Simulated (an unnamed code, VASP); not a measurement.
**One calculation of CsH, two programs**

```
Cs H
1.0
     0.00000    3.42382    3.42382
     3.42382    0.00000    3.42382
     3.42382    3.42382    0.00000
Cs H
1 1
Direct
  0.00000 0.00000 0.00000
  0.25000 0.25000 0.25000
```

Alike in both runs: task single point; functional PBE; k mesh 6 × 6 × 6; no spin polarisation.

|  | VASP | unnamed code |
| --- | --- | --- |
| version | VASP 6.6.1 | unnamed code |
| potentials or method | VASP PAW PBE potentials, release 64 (Cs_sv, H) | plane waves, PAW |
| plane-wave cutoff (eV) | 500 | 420 |
| occupations | gaussian, width 0.01 eV | fixed |
| valence electrons in the cell | 10 | 10 |

```tsv
	VASP	unnamed code	unnamed code less VASP
gap on the k mesh at the Fermi level (eV)	2.84	2.84	+0.003
pressure (GPa)	0.5	0.5	+0.01
```

Spin-orbit coupling is off throughout.

Cost of the runs:

- unnamed code: 0.82 s of wall time on 2 threads of an Arm Neoverse V2, started by `dft run input.yaml --threads 2 --pin off --max-ram 2764MiB --backend cpu --events-out ev --progress --plain --runs-dir out`.

Each time is that of a single run on a host shared with other jobs, which can slow it. A run may also have computed things that aren't shown. The unnamed code was a development build.
